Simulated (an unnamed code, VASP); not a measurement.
One calculation of MnS, two programs

```
Mn S
1.0
     0.00000    2.61225    2.61225
     2.61225    0.00000    2.61225
     2.61225    2.61225    0.00000
Mn S
1 1
Cartesian
  0.0000 0.0000 0.0000
  2.6122 2.6122 2.6122
```

Alike in both runs: task electric field gradients; functional LDA; k mesh 14 × 14 × 14; occupations fermi-dirac, width 0.03 eV; collinear spin.

```csv
,VASP,unnamed code
version,VASP 6.6.1,unnamed code
potentials or method,"VASP PAW LDA potentials, release 64 (Mn_pv, S)","PAW with the unnamed code's default frozen-core files, scalar-relativistic"
plane-wave cutoff (eV),520,420
valence electrons in the cell,19,21
```

VASP gave:

```
pressure (GPa)                                                : -13.1
net moment per atom (μB)                                      : 2.24
size of the moment on the site where the two differ most (μB) : 0.09
```

Problem. What did the unnamed code give for the same quantities?

Solution. Pressure (GPa): -12.3; net moment per atom (μB): 2.28; size of the moment on the site where the two differ most (μB): 0.13.

LDA's correlation is that of Perdew and Zunger in VASP and of Perdew and Wang (1992) in the unnamed code. Site moments also hang on the region over which each program counts them. VASP's potentials hold 19 valence electrons a cell and the unnamed code's 21, so a difference there can come from the potentials and not from the codes.
